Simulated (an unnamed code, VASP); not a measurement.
# Two plane-wave programs on BiN

```xyz
2
Lattice="3.0675 0.0000 0.0000 0.0000 3.0675 0.0000 0.0000 0.0000 3.0675" Properties=species:S:1:pos:R:3 pbc="T T T"
Bi    0.0000    0.0000    0.0000
N     1.5337    1.5337    1.5337
```

Alike in both runs: task single point; functional PBEsol; k mesh 6 × 6 × 6; occupations gaussian, width 0.05 eV; no spin polarisation.

|  | VASP | unnamed code |
| --- | --- | --- |
| version | VASP 6.6.1 | unnamed code |
| potentials or method | VASP PAW PBE potentials, release 64 (Bi_d, N) | scalar-relativistic, plane waves, PAW |
| plane-wave cutoff (eV) | 600 | 420 |
| valence electrons in the cell | 20 | 20 |

```tsv
	VASP	unnamed code	unnamed code less VASP
gap on the k mesh at the Fermi level (eV)	none	none	-
pressure (GPa)	10.5	10.5	-0.04
```

VASP's potentials were made for PBE, not for PBEsol. A gap of «none» marks a metal or a gap that the smearing closes.

Spin-orbit coupling is off throughout.

How long it took:

- unnamed code: 2.1 s of wall time on 1 thread (processor not recorded), started by `dft run input.yaml --threads 1 --pin off --max-ram 1228MiB --backend cpu --events-out ev --progress --plain --runs-dir out`.

Each time is that of a single run on a shared host, so it is rough. A time includes anything else that the run computed. The unnamed code was a development build. These times show the scale of the cost.
